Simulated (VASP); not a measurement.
Si16HC16 (a cell with a defect): single point with r2SCANh

Si16HC16 (a cell with a defect):

```xyz
33
Lattice="-4.3797 4.3797 -4.3797 4.3797 4.3797 4.3797 4.3797 -4.3797 -4.3797" Properties=species:S:1:pos:R:3 pbc="T T T"
Si    3.2693   -3.2844   -3.2827
Si    3.2689   -1.1020   -1.1002
Si    3.2592    1.1169    1.1185
Si    3.2592    3.2560    3.2576
Si    1.1102   -1.1020   -3.2825
Si    1.0983    1.0953   -1.1120
Si    1.1204    3.2557    1.1188
Si    5.4782    1.1071   -1.1004
Si   -1.0989    1.1070   -3.2828
Si   -1.0988    3.2660   -1.1002
Si    3.2809    1.0954   -3.2712
Si    3.2807    3.2777   -1.1120
Si   -3.2813    3.2661   -3.2827
Si    1.1200    1.1168   -5.5015
Si    1.0984    3.2777   -3.2710
Si    1.1100    5.4748   -1.1002
C    -0.0029   -0.0062   -0.0043
C     4.3368   -2.1930   -2.1913
C     4.3765   -0.0004    0.0017
C     4.4222    2.1868    2.1884
C     2.1898   -2.1931   -4.3813
C     2.1899   -0.0033   -2.1916
C     2.1894    2.1865   -0.0446
C     2.1894    4.4191    2.1882
C     0.0026   -0.0006   -4.3841
C    -0.0002    2.1862   -2.1916
C     0.0026    4.3738    0.0007
C     4.3794    2.1864   -2.1915
C    -2.1899    2.1862   -4.3813
C    -2.1901    4.3337   -2.1916
C     2.1895    2.1866   -4.3390
C     2.1898    4.3764   -2.1914
H     2.1899    2.1867    2.1877
```

```yaml
Program: VASP 6.6.1
Task: single point
Functional: r2SCANh
Potentials_or_basis: VASP PAW PBE potentials, release 64 (Si, C, H)
Cutoff: 580 eV
k_mesh: 1 × 1 × 1
Occupations: fermi-dirac, width 0.01 eV
Spin: no spin polarisation
```

```yaml
Largest_force: 0.178 eV/Å
```

Forces in eV/Å, atoms in the order of the input:
```
Si   0.033  0.012  0.014
Si   0.038 -0.012 -0.011
Si  -0.102  0.102  0.103
Si  -0.103 -0.092 -0.095
Si  -0.032 -0.011  0.009
Si   0.015  0.009  0.032
Si   0.091 -0.091  0.096
Si   0.009 -0.037 -0.005
Si  -0.012 -0.039  0.014
Si  -0.015  0.033 -0.018
Si  -0.013  0.010 -0.038
Si  -0.011 -0.013  0.034
Si   0.017  0.029  0.015
Si   0.099  0.101 -0.102
Si   0.014 -0.012 -0.032
Si  -0.030  0.017 -0.014
C    0.023  0.026  0.020
C   -0.070 -0.004 -0.003
C    0.028 -0.024 -0.033
C    0.072 -0.006 -0.005
C   -0.002 -0.002  0.000
C   -0.006  0.001  0.003
C    0.004  0.000 -0.067
C    0.006  0.070 -0.002
C   -0.025 -0.026  0.024
C   -0.001  0.006  0.003
C   -0.023  0.018 -0.015
C    0.002  0.004 -0.001
C   -0.007  0.006 -0.001
C    0.000 -0.072  0.003
C    0.003 -0.002  0.075
C   -0.002  0.001 -0.004
H   -0.001 -0.001  0.002
```

Levels at points of the mesh, in eV from the Fermi level:
```tsv
k point	band 61	band 62	band 63	band 64	band 65	band 66	band 67	band 68	band 69	band 70
(0.00, 0.00, 0.00)	-1.48	-1.13	-0.31	-0.31	-0.31	2.10	2.10	4.08	5.07	5.07
```

Wall time 9 min on 1 thread of Intel(R) Xeon(R) Processor (Emerald Rapids) (shared host), peak memory 0.6 GiB.

Caveat: the k points lie up to 1.01 Å⁻¹ apart, too coarse for converged energies, forces and pressures; the cell carries a net charge on a neutralising background, which shifts energy and pressure; the cell is charged against a uniform background, so pressure and absolute levels hang on convention; the PAW data sets were made with another functional, which shifts forces and pressure a little.
